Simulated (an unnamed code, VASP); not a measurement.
# Rb4BaSe3 in VASP and in the unnamed code

INCAR

```
SYSTEM = Rb4BaSe3
PREC = Accurate
ENCUT = 520
EDIFF = 1E-7
ISMEAR = 0
SIGMA = 0.1
LREAL = Auto
LASPH = .TRUE.
NELM = 60
ALGO = Normal
ISIF = 2
LWAVE = .FALSE.
LCHARG = .FALSE.
GGA = PE
NBANDS = 78
```

Contents of KPOINTS:

```
Automatic mesh
0
G
  2 2 2
  0 0 0
```

The input POSCAR:

```
Rb4BaSe3
1.0
    9.3051811966      0.0000000000      0.0000000000
    0.0000000000      9.3051811966      0.0000000000
   -4.6525905983     -4.6525905983      6.8256678019
Rb Ba Se
8 2 6
Direct
    0.5005024994      0.2983066716      0.2988091710
    0.2016933284      0.9994975006      0.7011908290
    0.7983066716      0.0005024994      0.2988091710
    0.4994975006      0.7016933284      0.7011908290
    0.2983066716      0.7983066716      0.2988091710
    0.9994975006      0.4994975006      0.7011908290
    0.0005024994      0.5005024994      0.2988091710
    0.7016933284      0.2016933284      0.7011908290
    0.0000000000      0.0000000000      0.0000000000
    0.5000000000      0.5000000000      1.0000000000
    0.1603790333      0.3396209667      0.0000000000
    0.8396209667      0.6603790333      1.0000000000
    0.7500000000      0.7500000000      0.5000000000
    0.2500000000      0.2500000000      0.5000000000
    0.3396209667      0.8396209667      0.0000000000
    0.6603790333      0.1603790333      0.0000000000
```

Input for the unnamed code:

```yaml
crystal:
  lattice:
    - [9.3051811966, 0.0, 0.0]
    - [0.0, 9.3051811966, 0.0]
    - [-4.6525905983, -4.6525905983, 6.8256678019]
  atoms:
    - { symbol: Rb, position: [0.5005024994, 0.2983066716, 0.298809171] }
    - { symbol: Rb, position: [0.2016933284, 0.9994975006, 0.701190829] }
    - { symbol: Rb, position: [0.7983066716, 0.0005024994, 0.298809171] }
    - { symbol: Rb, position: [0.4994975006, 0.7016933284, 0.701190829] }
    - { symbol: Rb, position: [0.2983066716, 0.7983066716, 0.298809171] }
    - { symbol: Rb, position: [0.9994975006, 0.4994975006, 0.701190829] }
    - { symbol: Rb, position: [0.0005024994, 0.5005024994, 0.298809171] }
    - { symbol: Rb, position: [0.7016933284, 0.2016933284, 0.701190829] }
    - { symbol: Ba, position: [0.0, 0.0, 0.0] }
    - { symbol: Ba, position: [0.5, 0.5, 1.0] }
    - { symbol: Se, position: [0.1603790333, 0.3396209667, 0.0] }
    - { symbol: Se, position: [0.8396209667, 0.6603790333, 1.0] }
    - { symbol: Se, position: [0.75, 0.75, 0.5] }
    - { symbol: Se, position: [0.25, 0.25, 0.5] }
    - { symbol: Se, position: [0.3396209667, 0.8396209667, 0.0] }
    - { symbol: Se, position: [0.6603790333, 0.1603790333, 0.0] }
basis:
  ecutwfc: 420
kpoints:
  mp_grid: { grid: [2, 2, 2] }
hamiltonian:
  xc: pbe
scf:
  occupations: { method: gaussian, width: 0.1 }
  lower_state_search: "off"
output:
  forces: true
  stress: true
  eigenvalues: true
```

Alike in both runs: task single point; functional PBE; k mesh 2 × 2 × 2; occupations gaussian, width 0.1 eV; no spin polarisation.

|  | VASP | unnamed code |
| --- | --- | --- |
| version | VASP 6.6.1 | unnamed code |
| potentials or method | VASP PAW PBE potentials, release 64 (Rb_sv, Ba_sv, Se) | scalar-relativistic, plane waves, PAW |
| plane-wave cutoff (eV) | 520 | 420 |
| valence electrons in the cell | 128 | 188 |

```tsv
	VASP	unnamed code	unnamed code less VASP
gap on the k mesh at the Fermi level (eV)	1.76	1.77	+0.017
least direct gap on the mesh (eV)	1.76	1.77	+0.017
pressure (GPa)	0.2	0.0	-0.15
rms of the force components (eV/Å)	0.007	0.002	-0.0046
```

Atom by atom the forces differ by 0.005 eV/Å (rms over components). The functional is the same, so the differences come from potentials, cutoffs and numerics. VASP's potentials hold 128 valence electrons a cell and the unnamed code's 188, so a difference there can come from the potentials and not from the codes.

The k mesh is coarse, so the values compare programs but aren't converged. Neither program's run includes spin-orbit coupling.

Time and hardware:

|  | VASP | unnamed code |
| --- | --- | --- |
| wall time | not given | 11 s |
| run on | 1 core | 1 thread |
| processor | Intel Xeon Platinum 8259CL (Skylake/Cascade Lake) | Intel Xeon Platinum 8488C (Sapphire Rapids) |
| launch command | `mpirun -np 1 vasp_std > vasp.out` | `dft run input.yaml --threads 1 --pin off --max-ram 2560MiB --backend cpu --events-out ev --progress --plain --runs-dir out` |

Each run was timed once on a shared host, so it is rough. A time includes anything else that the run computed. The unnamed code was a development build.
